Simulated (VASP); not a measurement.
Write the native input for VASP 6.6.1 that does the following.

| Item | Value |
| --- | --- |
| Task | single point |
| Functional | PBE |
| Potentials or basis | VASP PAW PBE potentials, release 64 (Be, Zn, Se) |
| Cutoff | 520 eV |
| k mesh | 6 × 6 × 6 |
| Occupations | gaussian, width 0.1 eV |
| Spin | no spin polarisation |
| Dipole correction | no |
| Further INCAR settings | ALGO = Normal; EDIFF = 1e-06; NBANDS = 31 |

The structure of BeZn2Se3 lies in POSCAR:

```
BeZn2Se3
1.0
   -1.9264520500      1.9264520500      8.1732438500
    1.9264520500     -1.9264520500      8.1732438500
    1.9264520500      1.9264520500     -8.1732438500
Be Zn Se
1 2 3
Direct
    0.0000000000      0.0000000000      0.0000000000
    0.6666666700      0.6666666700      0.0000000000
    0.3333333300      0.3333333300      0.0000000000
    0.4166666700      0.9166666700      0.5000000000
    0.0833333300      0.5833333300      0.5000000000
    0.7500000000      0.2500000000      0.5000000000
```

These files were run (other wordings do the same):

INCAR

```
SYSTEM = BeZn2Se3
PREC = Accurate ; ENCUT = 520
EDIFF = 1E-6 ; ISMEAR = 0
SIGMA = 0.1 ; LREAL = .FALSE.
LASPH = .TRUE. ; NELM = 80
ALGO = Normal ; ISIF = 2
LWAVE = .FALSE. ; LCHARG = .FALSE.
GGA = PE ; NBANDS = 31
```

KPOINTS

```
Automatic mesh
0
G
  6 6 6
  0 0 0
```

Potentials or basis: VASP PAW PBE potentials, release 64 (Be, Zn, Se).

Launch:

```sh
$ cat potpaw_PBE.64/Be/POTCAR potpaw_PBE.64/Zn/POTCAR potpaw_PBE.64/Se/POTCAR > POTCAR
$ mpirun -np 1 vasp_std > vasp.out
```

It gave:

```yaml
Pressure: 5.5 GPa
Largest_force: 1.811 eV/Å
Band_gap_on_the_k_mesh: 2.21 eV
```

Caveat: the cell stands under pressure; forces of over 1 eV/Å act on the atoms, so gaps and moduli don't describe the material at rest.

Run time: 15 min on 1 thread of Intel Xeon 8259CL (shared host), peak memory 0.59 GiB.
